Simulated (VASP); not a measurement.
# Bi (Fm-3m) in VASP: relaxation of cell and atoms with RPBE

Aim: the relaxation of cell and atoms of Bi with RPBE.

All numbers are computed with VASP 6.6.1; they aren't measurements. Logs are shortened: lines on timing, memory, paths and dates and some standing lists are left out, and cuts for length are marked.

**1. The cell of the first run**

It takes space group Fm-3m (No. 225, cubic). The conventional cell has a = 5.032 Å, b = 5.032 Å, c = 5.032 Å, α = 90.00°, β = 90.00°, γ = 90.00°. Within 4.7 Å of Bi (site symmetry m-3m) lie 12 Bi at 3.56 Å.

This isn't the form of Bi at room conditions, which is rhombohedral.

**2. Relaxation of cell and atoms, RPBE**

The input, INCAR:

```
PREC = Accurate
ENCUT = 500
EDIFF = 1E-7
ISMEAR = -1
SIGMA = 0.1
LREAL = False
LASPH = True
NELM = 120
ALGO = Normal
ISIF = 3
LWAVE = False
LCHARG = False
GGA = RP
IBRION = 2
NSW = 80
EDIFFG = -0.01
GGA_COMPAT = False
NELMIN = 4
```

The input, KPOINTS:

```
Automatic mesh
0
Gamma
  11 11 11
```

The input, POSCAR:

```
Bi
1.0
    0.0000000000      2.5158775227      2.5158775227
    2.5158775227      0.0000000000      2.5158775227
    2.5158775227      2.5158775227      0.0000000000
Bi
1
Direct
    0.0000000000      0.0000000000      0.0000000000
```

Potentials or basis: VASP PAW PBE potentials, release 64 (Bi_d).

On the command line:

```console
$ cat potpaw_PBE.64/Bi_d/POTCAR > POTCAR
$ mpirun -np 1 vasp_std > vasp.out
```

OUTCAR:

```text
PREC = Accurate
   ENCUT = 500
   EDIFF = 1E-7
   ISMEAR = -1
   LREAL = False
   LASPH = True
   NELM = 120
   ISIF = 3
   GGA = RP
   IBRION = 2
   NSW = 80
   EDIFFG = -0.01
   NELMIN = 4

 ion  position               nearest neighbor table
   1  0.000  0.000  0.000-

  LATTYP: Found a face centered cubic cell.
 ALAT       =     5.0317550454

  Lattice vectors:

 A1 = (   0.0000000000,   2.5158775227,   2.5158775227)
 A2 = (   2.5158775227,   0.0000000000,   2.5158775227)
 A3 = (   2.5158775227,   2.5158775227,   0.0000000000)

Analysis of symmetry for initial positions (statically):
=====================================================================
 Subroutine PRICEL returns:
 Original cell was already a primitive cell.

 Routine SETGRP: Setting up the symmetry group for a
 face centered cubic supercell.

 Subroutine GETGRP returns: Found 48 space group operations
 (whereof 48 operations were pure point group operations)
 out of a pool of 48 trial point group operations.

The static configuration has the point symmetry O_h .

Analysis of symmetry for dynamics (positions and initial velocities):
=====================================================================
 Subroutine PRICEL returns:
 Original cell was already a primitive cell.

 Routine SETGRP: Setting up the symmetry group for a
 face centered cubic supercell.

 Subroutine GETGRP returns: Found 48 space group operations
 (whereof 48 operations were pure point group operations)
 out of a pool of 48 trial point group operations.

The dynamic configuration has the point symmetry O_h .

 Subroutine INISYM returns: Found 48 space group operations
 (whereof 48 operations are pure point group operations),
 and found     1 'primitive' translations

----------------------------------------------------------------------------------------

                                     Primitive cell

  volume of cell :      31.8492

  direct lattice vectors                    reciprocal lattice vectors
     0.000000000  2.515877523  2.515877523    -0.198737814  0.198737814  0.198737814
     2.515877523  0.000000000  2.515877523     0.198737814 -0.198737814  0.198737814
     2.515877523  2.515877523  0.000000000     0.198737814  0.198737814 -0.198737814

  length of vectors
     3.557988114  3.557988114  3.557988114     0.344223992  0.344223992  0.344223992

  position of ions in fractional coordinates (direct lattice)
     0.000000000  0.000000000  0.000000000

  ion indices of the primitive-cell ions
   primitive index   ion index
                 1           1

----------------------------------------------------------------------------------------

 KPOINTS: Automatic mesh

Automatic generation of k-mesh.
 Grid dimensions read from file:
 generate k-points for:   11   11   11

 Generating k-lattice:

  Cartesian coordinates                     Fractional coordinates (reciprocal lattice)
    -0.018067074  0.018067074  0.018067074     0.090909091  0.000000000  0.000000000
     0.018067074 -0.018067074  0.018067074     0.000000000  0.090909091  0.000000000
     0.018067074  0.018067074 -0.018067074     0.000000000  0.000000000  0.090909091

  Length of vectors
     0.031293090  0.031293090  0.031293090

  Shift w.r.t. Gamma in fractional coordinates (k-lattice)
     0.000000000  0.000000000  0.000000000

 Subroutine IBZKPT returns following result:
 ===========================================

 Found     56 irreducible k-points:

 Following reciprocal coordinates:
            Coordinates               Weight
  0.000000  0.000000  0.000000      1.000000
  0.090909  0.000000  0.000000      8.000000
  0.181818  0.000000  0.000000      8.000000
  0.272727  0.000000  0.000000      8.000000
  0.363636  0.000000  0.000000      8.000000
  0.454545  0.000000  0.000000      8.000000
[... 16 lines left out ...]
 -0.272727  0.181818  0.000000     24.000000
 -0.181818  0.181818  0.000000     12.000000
 [... further k-points ...]
   k-points           NKPTS =     56   k-points in BZ     NKDIM =     56   number of bands    NBANDS=     11
   number of dos      NEDOS =    301   number of ions     NIONS =      1
   total plane-waves  NPLWV =  21952
   dimension x,y,z NGX =    28 NGY =   28 NGZ =   28
   dimension x,y,z NGXF=    56 NGYF=   56 NGZF=   56
   ions per type =               1
   NGX,Y,Z   is equivalent  to a cutoff of  13.08, 13.08, 13.08 a.u.
   NGXF,Y,Z  is equivalent  to a cutoff of  26.17, 26.17, 26.17 a.u.
 SYSTEM =  unknown system
   PREC   = accura    normal or accurate (medium, high low for compatibility)
   ISTART =      0    job   : 0-new  1-cont  2-samecut
   ICHARG =      2    charge: 1-file 2-atom 10-const
   ISPIN  =      1    spin polarized calculation?
   LNONCOLLINEAR =      F non collinear calculations
   LSORBIT =      F    spin-orbit coupling
   LASPH  =      T    aspherical Exc in radial PAW
   ENCUT  =  500.0 eV  36.75 Ry    6.06 a.u.   6.49  6.49  6.49*2*pi/ulx,y,z
   NELM   =    120;   NELMIN=  4; NELMDL= -5     # of ELM steps
   EDIFF  = 0.1E-06   stopping-criterion for ELM
   LREAL  =      F    real-space projection
   EDIFFG = -.1E-01   stopping-criterion for IOM
   NSW    =     80    number of steps for IOM
   IBRION =      2    ionic relax: 0-MD 1-quasi-New 2-CG
   NFREE  =      1    steps in history (QN), initial steepest desc. (CG)
   ISIF   =      3    stress and relaxation
   ISYM   =      2    0-nonsym 1-usesym 2-fastsym
   POTIM  = 0.5000    time-step for ionic-motion
   TEBEG  =    0.0;   TEEND  =   0.0 temperature during run
   PSTRESS=    0.0 pullay stress
   NELECT =      15.0000    total number of electrons
   NUPDOWN=      -1.0000    fix difference up-down
   EMIN   =  10.00;   EMAX   =-10.00  energy-range for DOS
   EFERMI =   0.00;   METHOD = LEGACY
   ISMEAR =    -1;   SIGMA  =   0.10  broadening in eV -4-tet -1-fermi 0-gaus
   EFERMI_NEDOS =   21; number of points for ismear=-14 and -15
   IALGO  =     38    algorithm
   IMIX   =      4    mixing-type and parameters
     AMIX     =   0.40;   BMIX     =  1.00
     AMIX_MAG =   1.60;   BMIX_MAG =  1.00
  volume/ion in A,a.u.               =      31.85       214.93
  Fermi-wavevector in a.u.,A,eV,Ry     =   1.273715  2.406973 22.073427  1.622351
  Thomas-Fermi vector in A             =   2.406523
   LORBIT       =      0    0 simple, 1 ext, 2 COOP (PROOUT), +10 PAW based schemes
   GGA     = RP    functional components
   LHFCALC =     F    Hartree Fock is set to
   AEXX    =    0.0000 exact exchange contribution
   IVDW    =     0    specifies the selected vdW correction
   LEPSILON=     F    determine dielectric tensor
   LRPA    =     F    only Hartree local field effects (RPA)
 conjugate gradient relaxation of ions
 non-spin polarized calculation
  energy-cutoff  :      500.00
  volume of cell :       31.85
 maximum number of plane-waves:       869
 NGX is ok and might be reduce to    28

--------------------------------------- Ionic step        1  -------------------------------------------

 number of electron      15.0000000 magnetization

 Free energy of the ion-electron system (eV)
  ---------------------------------------------------
  ext. energy  EPLUGINS =         0.00000000
  ---------------------------------------------------
  free energy    TOTEN  =        -3.31679765 eV

  energy without entropy =       -3.28626345  energy(sigma->0) =       -3.30153055

 E-fermi :   7.8481     XC(G=0): -10.1053

 val. band max:        7.8272265064   @ k =  -0.2727   0.1818   0.0000
 cond. band min:       7.8524183990   @ k =  -0.3636   0.4545   0.0909
 fundamental gap:      0.0251918926
 Fermi energy:         7.8480686857

 k-point     1 :       0.0000    0.0000    0.0000
  band No.  band energies     occupation
      1     -15.3228      2.00000
      2     -15.3228      2.00000
      3     -15.3228      2.00000
      4     -15.2597      2.00000
      5     -15.2597      2.00000
      6      -5.6104      2.00000
      7      12.6439      0.00000
      8      12.6439      0.00000
      9      12.6439      0.00000
     10      16.3872      0.00000
     11      16.8677      0.00000

 k-point     2 :       0.0909    0.0000    0.0000
  band No.  band energies     occupation
      1     -15.3217      2.00000
      2     -15.3171      2.00000
      3     -15.3171      2.00000
      4     -15.2594      2.00000
      5     -15.2594      2.00000
      6      -5.4719      2.00000
      7      11.1137      0.00000
      8      12.4823      0.00000
      9      12.4823      0.00000
     10      16.1745      0.00000
     11      17.4439      0.00000

 k-point     3 :       0.1818    0.0000    0.0000
  band No.  band energies     occupation
      1     -15.3193      2.00000
      2     -15.3073      2.00000
      3     -15.3073      2.00000
      4     -15.2535      2.00000
      5     -15.2535      2.00000
      6      -5.0635      2.00000
      7       8.5842      0.00127
      8      12.0989      0.00000
      9      12.0989      0.00000
     10      15.5225      0.00000
     11      19.0060      0.00000
[... 342 lines left out ...]
 VOLUME and BASIS-vectors are now :
 -----------------------------------------------------------------------------
  energy-cutoff  :      500.00
  volume of cell :       33.11
      direct lattice vectors                 reciprocal lattice vectors
    -0.000000000  2.548637312  2.548637312    -0.196183269  0.196183269  0.196183269
     2.548637312 -0.000000000  2.548637312     0.196183269 -0.196183269  0.196183269
     2.548637312  2.548637312  0.000000000     0.196183269  0.196183269 -0.196183269

 POSITION                                       TOTAL-FORCE (eV/Angst)
 -----------------------------------------------------------------------------------
      2.54864      2.54864      0.00000        -0.000000      0.000000      0.000000
 -----------------------------------------------------------------------------------
    total drift:                                0.000000      0.000000     -0.000000

  FREE ENERGIE OF THE ION-ELECTRON SYSTEM (eV)
  ---------------------------------------------------
  free  energy   TOTEN  =        -3.3198881849 eV

  energy  without entropy=       -3.2891691399  energy(sigma->0) =       -3.30452866

--------------------------------------- Ionic step        3  -------------------------------------------

 number of electron      14.9999994 magnetization

 Free energy of the ion-electron system (eV)
  ---------------------------------------------------
  ext. energy  EPLUGINS =         0.00000000
  ---------------------------------------------------
  free energy    TOTEN  =        -3.32047278 eV

  energy without entropy =       -3.28985389  energy(sigma->0) =       -3.30516334

 E-fermi :   7.5184     XC(G=0):  -9.9740

 val. band max:        7.4986264351   @ k =  -0.2727   0.1818   0.0000
 cond. band min:       7.5344716413   @ k =  -0.3636   0.4545   0.0909
 fundamental gap:      0.0358452062
 Fermi energy:         7.5184400240

 k-point     1 :       0.0000    0.0000    0.0000
  band No.  band energies     occupation
      1     -15.6398      2.00000
      2     -15.6398      2.00000
      3     -15.6398      2.00000
      4     -15.5829      2.00000
      5     -15.5829      2.00000
      6      -5.7618      2.00000
      7      12.1315      0.00000
      8      12.1315      0.00000
      9      12.1315      0.00000
     10      15.7450      0.00000
     11      16.5487      0.00000

 k-point     2 :       0.0909    0.0000    0.0000
  band No.  band energies     occupation
      1     -15.6388      2.00000
      2     -15.6346      2.00000
      3     -15.6346      2.00000
      4     -15.5827      2.00000
      5     -15.5827      2.00000
      6      -5.6282      2.00000
      7      10.6466      0.00000
      8      11.9773      0.00000
      9      11.9773      0.00000
     10      15.7708      0.00000
     11      16.8652      0.00000

 k-point     3 :       0.1818    0.0000    0.0000
  band No.  band energies     occupation
      1     -15.6364      2.00000
      2     -15.6257      2.00000
      3     -15.6257      2.00000
      4     -15.5771      2.00000
      5     -15.5771      2.00000
      6      -5.2351      2.00000
      7       8.1938      0.00233
      8      11.6104      0.00000
      9      11.6104      0.00000
     10      15.1009      0.00000
     11      18.4811      0.00000
[... 307 lines left out ...]
 VOLUME and BASIS-vectors are now :
 -----------------------------------------------------------------------------
  energy-cutoff  :      500.00
  volume of cell :       32.74
      direct lattice vectors                 reciprocal lattice vectors
    -0.000000000  2.539105867  2.539105867    -0.196919714  0.196919714  0.196919714
     2.539105867 -0.000000000  2.539105867     0.196919714 -0.196919714  0.196919714
     2.539105867  2.539105867  0.000000000     0.196919714  0.196919714 -0.196919714

 POSITION                                       TOTAL-FORCE (eV/Angst)
 -----------------------------------------------------------------------------------
      0.00000      0.00000      0.00000         0.000000      0.000000     -0.000000
 -----------------------------------------------------------------------------------
    total drift:                               -0.000000     -0.000000     -0.000000

  FREE ENERGIE OF THE ION-ELECTRON SYSTEM (eV)
  ---------------------------------------------------
  free  energy   TOTEN  =        -3.3204727821 eV

  energy  without entropy=       -3.2898538893  energy(sigma->0) =       -3.30516334

 reached required accuracy - stopping structural energy minimisation
```

Run time: 66 s. Hardware: 1 thread of Intel Xeon 8481C, shared host; peak memory 0.17 GiB.

Results:

```yaml
Free_energy: -3.3205 eV
Relaxed_volume: 32.74 Å³/atom
Relaxed_cell: a = 3.591 Å, b = 3.591 Å, c = 3.591 Å, α = 60.00°, β = 60.00°, γ = 60.00°
Space_group_after_relaxing_to_0.1_Å: Fm-3m (No. 225)
Energy_gained_by_relaxing: 3.7 meV/atom
Ionic_steps: 3
Pressure_after_relaxing: 0.0 GPa
Band_gap_on_the_k_mesh: zero (an odd number of electrons rules out a gap without spin polarisation)
```

The path:
| step | energy change (eV) | largest force (eV/Å) | pressure (GPa) | volume (Å³) |
| --- | --- | --- | --- | --- |
| 1 | 0.0000 | 0.0000 | 1.36 | 31.85 |
| 2 | -0.0031 | 0.0000 | -0.51 | 33.11 |
| 3 | -0.0037 | 0.0000 | 0.00 | 32.74 |

Final structure:
```
Bi
1.0
     0.00000    2.53911    2.53911
     2.53911    0.00000    2.53911
     2.53911    2.53911    0.00000
Bi
1
Direct
  0.00000 0.00000 0.00000
```

Levels at points of the mesh, in eV from the Fermi level:
```tsv
k point	band 5	band 6	band 7	band 8	band 9	band 10
(0.00, 0.00, 0.00)	-23.10	-13.28	4.61	4.61	4.61	8.23
```

Caveat: the PAW data sets were made with another functional, which shifts forces and pressure a little; spin-orbit coupling is left out, which moves the levels of the heavy elements.

The gap in the log of VASP goes by the Fermi energy; the results here count the filled bands.